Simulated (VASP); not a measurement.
# LiCl (Fm-3m) in VASP: settings compared, part 2 of 2

VASP 6.6.1. Earlier steps stand in the parts before.

## 3. Dielectric tensor, PBEsol

Contents of INCAR:

```
SYSTEM = LiCl
  PREC = Accurate
  ENCUT = 520
  EDIFF = 1E-8
  ISMEAR = 0
  SIGMA = 0.01
  LREAL = .False.
  LASPH = .True.
  NELM = 60
  ALGO = Normal
  ISIF = 2
  LWAVE = .False.
  LCHARG = .False.
  GGA = PS
  LEPSILON = .True.
```

Contents of KPOINTS:

```
Automatic mesh
0
Gamma
  9 9 9
  0 0 0
```

Contents of POSCAR:

```
LiCl
1.0
    0.0000000000      2.5647700000      2.5647700000
    2.5647700000      0.0000000000      2.5647700000
    2.5647700000      2.5647700000      0.0000000000
Cl Li
1 1
Direct
    0.5000000000      0.5000000000      0.5000000000
    0.0000000000      0.0000000000      0.0000000000
```

Potentials or basis: VASP PAW PBE potentials, release 64 (Cl, Li_sv).

On the command line:

```
$ cat potpaw_PBE.64/Cl/POTCAR potpaw_PBE.64/Li_sv/POTCAR > POTCAR
$ mpirun -np 1 vasp_std > vasp.out
```

OUTCAR:

```text
SYSTEM = LiCl
   PREC = Accurate
   ENCUT = 520
   EDIFF = 1E-8
   ISMEAR = 0
   LREAL = .False.
   LASPH = .True.
   NELM = 60
   ISIF = 2
   GGA = PS
   LEPSILON = .True.

 ion  position               nearest neighbor table
   1  0.500  0.500  0.500-   2 2.56   2 2.56   2 2.56   2 2.56   2 2.56   2 2.56
   2  0.000  0.000  0.000-   1 2.56   1 2.56   1 2.56   1 2.56   1 2.56   1 2.56

  LATTYP: Found a face centered cubic cell.
 ALAT       =     5.1295400000

  Lattice vectors:

 A1 = (   0.0000000000,   2.5647700000,   2.5647700000)
 A2 = (   2.5647700000,   0.0000000000,   2.5647700000)
 A3 = (   2.5647700000,   2.5647700000,   0.0000000000)

Analysis of symmetry for initial positions (statically):
=====================================================================
 Subroutine PRICEL returns:
 Original cell was already a primitive cell.

 Routine SETGRP: Setting up the symmetry group for a
 face centered cubic supercell.

 Subroutine GETGRP returns: Found 48 space group operations
 (whereof 48 operations were pure point group operations)
 out of a pool of 48 trial point group operations.

The static configuration has the point symmetry O_h .

Analysis of symmetry for dynamics (positions and initial velocities):
=====================================================================
 Subroutine PRICEL returns:
 Original cell was already a primitive cell.

 Routine SETGRP: Setting up the symmetry group for a
 face centered cubic supercell.

 Subroutine GETGRP returns: Found 48 space group operations
 (whereof 48 operations were pure point group operations)
 out of a pool of 48 trial point group operations.

The dynamic configuration has the point symmetry O_h .

 Subroutine INISYM returns: Found 48 space group operations
 (whereof 48 operations are pure point group operations),
 and found     1 'primitive' translations

----------------------------------------------------------------------------------------

                                     Primitive cell

  volume of cell :      33.7423

  direct lattice vectors                    reciprocal lattice vectors
     0.000000000  2.564770000  2.564770000    -0.194949255  0.194949255  0.194949255
     2.564770000  0.000000000  2.564770000     0.194949255 -0.194949255  0.194949255
     2.564770000  2.564770000  0.000000000     0.194949255  0.194949255 -0.194949255

  length of vectors
     3.627132518  3.627132518  3.627132518     0.337662014  0.337662014  0.337662014

  position of ions in fractional coordinates (direct lattice)
     0.500000000  0.500000000  0.500000000
     0.000000000  0.000000000  0.000000000

  ion indices of the primitive-cell ions
   primitive index   ion index
[... 131 lines left out ...]
      7      12.3464      0.00000
      8      12.3464      0.00000
      9      12.3464      0.00000
[... 265 lines left out ...]
 k-point    24 :       0.4444    0.4444    0.0000
  band No.  band energies     occupation
      1     -42.2771      2.00000
      2     -12.0571      2.00000
      3      -2.3399      2.00000
      4      -0.5594      2.00000
      5      -0.5594      2.00000
      6       8.3623      0.00000
      7       8.6893      0.00000
      8      12.5300      0.00000
      9      14.3768      0.00000

 [... further k-points ...]

  FORCE on cell =-STRESS in cart. coord.  units (eV):
  Direction    XX          YY          ZZ          XY          YZ          ZX
  --------------------------------------------------------------------------------------
  -------------------------------------------------------------------------------------
  Total       -0.2756823     -0.2756823     -0.2756823      0.0000000      0.0000000      0.0000000
  in kB      -13.0901371    -13.0901371    -13.0901371      0.0000000      0.0000000      0.0000000
  external PRESSURE =     -13.0901371 kB  Pullay stress =       0.0000000 kB

 VOLUME and BASIS-vectors are now :
 -----------------------------------------------------------------------------
  energy-cutoff  :      520.00
  volume of cell :       33.74
      direct lattice vectors                 reciprocal lattice vectors
     0.000000000  2.564770000  2.564770000    -0.194949255  0.194949255  0.194949255
     2.564770000  0.000000000  2.564770000     0.194949255 -0.194949255  0.194949255
     2.564770000  2.564770000  0.000000000     0.194949255  0.194949255 -0.194949255

 POSITION                                       TOTAL-FORCE (eV/Angst)
 -----------------------------------------------------------------------------------
      2.56477      2.56477      2.56477        -0.000000      0.000000      0.000000
      0.00000      0.00000      0.00000         0.000000     -0.000000     -0.000000
 -----------------------------------------------------------------------------------
    total drift:                                0.000000      0.000000      0.000000

  FREE ENERGIE OF THE ION-ELECTRON SYSTEM (eV)
  ---------------------------------------------------
  free  energy   TOTEN  =        -7.6343735390 eV

  energy  without entropy=       -7.6343735390  energy(sigma->0) =       -7.63437354

 HEAD OF MICROSCOPIC STATIC DIELECTRIC TENSOR (INDEPENDENT PARTICLE, excluding Hartree and local field effects)
 ------------------------------------------------------
           3.333671    -0.000000    -0.000000
           0.000000     3.333671     0.000000
           0.000000    -0.000000     3.333671
 ------------------------------------------------------

 Free energy of the ion-electron system (eV)
  ---------------------------------------------------
  ---------------------------------------------------
  free energy    TOTEN  =        -0.21098122 eV

  energy without entropy =       -0.21098122

------------------------ aborting loop because EDIFF is reached ----------------------------------------

--------------------------------------- Ionic step        2  -------------------------------------------

------------------------ aborting loop because EDIFF is reached ----------------------------------------

--------------------------------------- Ionic step        3  -------------------------------------------

 Free energy of the ion-electron system (eV)
  ---------------------------------------------------
  ---------------------------------------------------
  free energy    TOTEN  =        -0.21098130 eV

  energy without entropy =       -0.21098130

------------------------ aborting loop because EDIFF is reached ----------------------------------------

 PIEZOELECTRIC TENSOR FIELD DIRECTION 3  (e Angst)
 -----------------------------------------------------------------------------
    -0.00043  0.00000 -0.00000           ( -0.00000  0.00000 -0.00000)
     0.00000 -0.00043 -0.00000           (  0.00000 -0.00000  0.00000)
    -0.00000 -0.00000 -0.00022           ( -0.00000  0.00000 -0.00000)

 PIEZOELECTRIC TENSOR FIELD DIRECTION 3  (C/m^2)
 -----------------------------------------------------------------------------
    -0.00020  0.00000 -0.00000
     0.00000 -0.00020 -0.00000
    -0.00000 -0.00000 -0.00011

 MACROSCOPIC STATIC DIELECTRIC TENSOR (including local field effects in DFT)
 ------------------------------------------------------
           3.026290    -0.000000     0.000000
          -0.000000     3.026290     0.000000
          -0.000000    -0.000000     3.026290
 ------------------------------------------------------

 PIEZOELECTRIC TENSOR (including local field effects)  for field in x, y, z        (e  Angst)
          XX          YY          ZZ          XY          YZ          ZX
  --------------------------------------------------------------------------------
  x     0.00000     0.00000     0.00000     0.00000     0.00000     0.00000
  y     0.00000     0.00000     0.00000     0.00000     0.00000     0.00000
  z     0.00000     0.00000     0.00000     0.00000     0.00000     0.00000

 PIEZOELECTRIC TENSOR (including local field effects)  for field in x, y, z        (C/m^2)
          XX          YY          ZZ          XY          YZ          ZX
  --------------------------------------------------------------------------------
  x     0.00000     0.00000     0.00000     0.00000     0.00000     0.00000
  y     0.00000     0.00000     0.00000     0.00000     0.00000     0.00000
  z     0.00000     0.00000     0.00000     0.00000     0.00000     0.00000

 BORN EFFECTIVE CHARGES (including local field effects) (in |e|, cummulative output)
 ---------------------------------------------------------------------------------
 ion    1
    1    -1.18131     0.00000     0.00000
    2     0.00000    -1.18131     0.00000
    3     0.00000     0.00000    -1.18131
 ion    2
    1     1.18131     0.00000     0.00000
    2     0.00000     1.18131     0.00000
    3     0.00000     0.00000     1.18131
```

Wall time 6.4 min (1 thread of Intel Xeon 8259CL, shared host); peak memory 0.2 GiB.

Results:

| Item | Value |
| --- | --- |
| Band gap on the k mesh | 6.14 eV |
| Electronic dielectric tensor (diagonal) | 3.03 |
| Born charges (mean of the diagonal) | Cl -1.18; Li +1.18 e |

Electronic dielectric tensor:
```
3.03 0.00 0.00
0.00 3.03 0.00
0.00 0.00 3.03
```

Born effective charge tensors (e):
atom 1, Cl
```
-1.18  0.00  0.00
 0.00 -1.18  0.00
 0.00  0.00 -1.18
```
atom 2, Li
```
1.18 0.00 0.00
0.00 1.18 0.00
0.00 0.00 1.18
```

Caveat: the cutoff is under 1.25 times the usual one of these potentials, so pressure, stress and relaxed cells hold a basis-set (Pulay) error; the PAW data sets were made with another functional, which shifts forces and pressure a little; an odd mesh through Γ misses points on the zone boundary, where band edges can lie. PBEsol gaps usually lie below the measured ones, often by a third to a half.

## 4. Vibrations by perturbation theory, LDA

Contents of INCAR:

```
SYSTEM = LiCl
ALGO = Normal ; EDIFF = 1E-8
ENCUT = 520 ; GGA = CA
IBRION = 8 ; ISIF = 2
ISMEAR = 0 ; LASPH = .True.
LCHARG = .True. ; LEPSILON = .True.
LREAL = .False. ; LWAVE = .False.
NBANDS = 12 ; NELM = 80
NSW = 1 ; PREC = Accurate
SIGMA = 0.01
```

Contents of KPOINTS:

```
k-points
0
Gamma
  7 7 7
  0 0 0
```

POSCAR is that of step 3.

Potentials or basis: VASP PAW LDA potentials, release 64 (Cl, Li_sv).

On the command line:

```
$ cat potpaw_LDA.64/Cl/POTCAR potpaw_LDA.64/Li_sv/POTCAR > POTCAR
$ mpirun -np 1 vasp_std > vasp.out
```

OUTCAR:

```text
SYSTEM = LiCl
   EDIFF = 1E-8
   ENCUT = 520
   GGA = CA
   IBRION = 8
   ISIF = 2
   ISMEAR = 0
   LASPH = .True.
   LEPSILON = .True.
   LREAL = .False.
   NELM = 80
   NSW = 1
   PREC = Accurate

 ion  position               nearest neighbor table
   1  0.500  0.500  0.500-   2 2.56   2 2.56   2 2.56   2 2.56   2 2.56   2 2.56
   2  0.000  0.000  0.000-   1 2.56   1 2.56   1 2.56   1 2.56   1 2.56   1 2.56

  LATTYP: Found a face centered cubic cell.
 ALAT       =     5.1295400000

  Lattice vectors:

 A1 = (   0.0000000000,   2.5647700000,   2.5647700000)
 A2 = (   2.5647700000,   0.0000000000,   2.5647700000)
 A3 = (   2.5647700000,   2.5647700000,   0.0000000000)

Analysis of symmetry for initial positions (statically):
[... 595 lines left out ...]
  z     0.00000     0.00000     0.00000     0.00000     0.00000     0.00000

 SECOND DERIVATIVES (NOT SYMMETRIZED)
 ------------------------------------
               1X          1Y          1Z          2X          2Y          2Z
  1X    -0.555624    0.000000    0.000000    0.555624    0.000000    0.000000
  1Y     0.000000   -0.555624    0.000000    0.000000    0.555624    0.000000
  1Z     0.000000    0.000000   -0.555624    0.000000    0.000000    0.555624
  2X     0.548448    0.000000    0.000000   -0.548448    0.000000    0.000000
  2Y     0.000000    0.548448    0.000000    0.000000   -0.548448    0.000000
  2Z     0.000000    0.000000    0.548448    0.000000    0.000000   -0.548448

 Eigenvectors and eigenvalues of the dynamical matrix
 ----------------------------------------------------

   1 f  =    4.790801 THz    30.101493 2PiTHz  159.803932 cm-1    19.813154 meV
             X         Y         Z           dx          dy          dz
      2.564770  2.564770  2.564770     0.000000    0.408519    0.000000
      0.000000  0.000000  0.000000     0.000000   -0.912750    0.000000
[... 21 lines left out ...]
   6 f/i=    0.011609 THz     0.072944 2PiTHz    0.387249 cm-1     0.048013 meV
             X         Y         Z           dx          dy          dz
      2.564770  2.564770  2.564770     0.000000   -0.912750    0.000000
      0.000000  0.000000  0.000000     0.000000   -0.408519    0.000000

--------------------------------------------------------------------------------------------------------

 MACROSCOPIC STATIC DIELECTRIC TENSOR IONIC CONTRIBUTION
 ------------------------------------------------------
          13.634806     0.000000     0.000000
           0.000000    13.634806     0.000000
           0.000000     0.000000    13.634806
 ------------------------------------------------------

 ELASTIC MODULI CONTR FROM IONIC RELAXATION (kBar)
 Direction    XX          YY          ZZ          XY          YZ          ZX
 --------------------------------------------------------------------------------
 XX           0.0000      0.0000      0.0000      0.0000      0.0000      0.0000
 YY           0.0000      0.0000      0.0000      0.0000      0.0000      0.0000
 ZZ           0.0000      0.0000      0.0000      0.0000      0.0000      0.0000
 XY           0.0000      0.0000      0.0000      0.0000      0.0000      0.0000
 YZ           0.0000      0.0000      0.0000      0.0000      0.0000      0.0000
 ZX           0.0000      0.0000      0.0000      0.0000      0.0000      0.0000
 --------------------------------------------------------------------------------

 PIEZOELECTRIC TENSOR IONIC CONTR  for field in x, y, z        (C/m^2)
          XX          YY          ZZ          XY          YZ          ZX
  --------------------------------------------------------------------------------
  x     0.00000     0.00000     0.00000     0.00000     0.00000     0.00000
  y     0.00000     0.00000     0.00000     0.00000     0.00000     0.00000
  z     0.00000     0.00000     0.00000     0.00000     0.00000     0.00000
```

Wall time 6.3 min (1 thread of Intel Xeon 8259CL, shared host); peak memory 0.17 GiB.

What came out:

| Item | Value |
| --- | --- |
| Electronic dielectric tensor (diagonal) | 3.05 |
| Born charges (mean of the diagonal) | Cl -1.18; Li +1.18 e |
| Highest phonon frequency at Γ, LO-TO splitting left out | 160 cm⁻¹ |

Phonon frequencies in cm⁻¹ (negative: imaginary):
```
              q point        frequencies
(0.000, 0.000, 0.000)  0 0 0 160 160 160
```

Electronic dielectric tensor:
```
3.05 0.00 0.00
0.00 3.05 0.00
0.00 0.00 3.05
```

Born effective charge tensors (e):
atom 1, Cl
```
-1.18  0.00  0.00
 0.00 -1.18  0.00
 0.00  0.00 -1.18
```
atom 2, Li
```
1.18 0.00 0.00
0.00 1.18 0.00
0.00 0.00 1.18
```

Caveat: the cell stands under pressure or tension, which shifts response properties; the cutoff is under 1.25 times the usual one of these potentials, so pressure, stress and relaxed cells hold a basis-set (Pulay) error.

## 5. Elastic constants, LDA

Contents of INCAR:

```
PREC     = Accurate       # precision mode
ENCUT    = 600            # plane-wave cutoff, eV
EDIFF    = 1E-8           # SCF threshold, eV
ISMEAR   = 0              # smearing method
SIGMA    = 0.01           # smearing width, eV
LREAL    = F              # projectors in reciprocal space
LASPH    = T              # aspherical terms in the spheres
NELM     = 100            # most SCF steps
ALGO     = Normal         # electronic algorithm
ISIF     = 3              # what is computed and relaxed
LWAVE    = F              # write WAVECAR
LCHARG   = F              # write CHGCAR
GGA      = CA             # functional
NBANDS   = 12             # bands
IBRION   = 6              # ionic algorithm
NFREE    = 2            
POTIM    = 0.015          # step
NSW      = 1              # ionic steps
```

Contents of KPOINTS:

```
Automatic mesh
0
Gamma
  7 7 7
```

POSCAR is that of step 4.

On the command line:

```
$ cat potpaw_LDA.64/Cl/POTCAR potpaw_LDA.64/Li_sv/POTCAR > POTCAR
$ mpirun -np 1 vasp_std > vasp.out
```

Wall time 8.7 min (1 thread of Intel Xeon 8259CL, shared host); peak memory 0.21 GiB.

Results (log left out):

```
Elastic constants C11, C12, C44                         : 44, 16, 24 GPa
Voigt bulk modulus                                      : 26 GPa
Highest phonon frequency at Γ, LO-TO splitting left out : 162 cm⁻¹
```

Phonon frequencies in cm⁻¹ (negative: imaginary):
```csv
q point,frequencies
"(0.000, 0.000, 0.000)",0 0 0 162 162 162
```

Elastic tensor in Voigt notation (GPa, in the Cartesian axes of the cell as first typed):
```
44 16 16  0  0  0
16 44 16  0  0  0
16 16 44  0  0  0
 0  0  0 24  0  0
 0  0  0  0 24  0
 0  0  0  0  0 24
```

Clamped-ion elastic tensor (GPa):
```
44 16 16  0  0  0
16 44 16  0  0  0
16 16 44  0  0  0
 0  0  0 24  0  0
 0  0  0  0 24  0
 0  0  0  0  0 24
```

On the elastic constants: the cell is under a tension of 3.3 GPa (a pressure of −3.3 GPa), the mean of the first three numbers on OUTCAR's first "in kB" line. That line isn't among those quoted here. VASP's IBRION = 6 tables leave the pressure out of the nine constants of the upper-left block (C11, C12, …, C33). This is a convention, and it matters only for a stressed cell: the moduli and the test of stability need the slopes of stress against strain, which include it. So 3.3 GPa was taken from those nine, and the others, such as C44, are unchanged. That makes C11 44 GPa in place of 48, and the Voigt bulk modulus 26 GPa in place of 29.

Caveat: the cell is under stress, which shifts elastic constants; the cutoff is under 1.25 times the usual one of these potentials, so pressure, stress and relaxed cells hold a basis-set (Pulay) error.
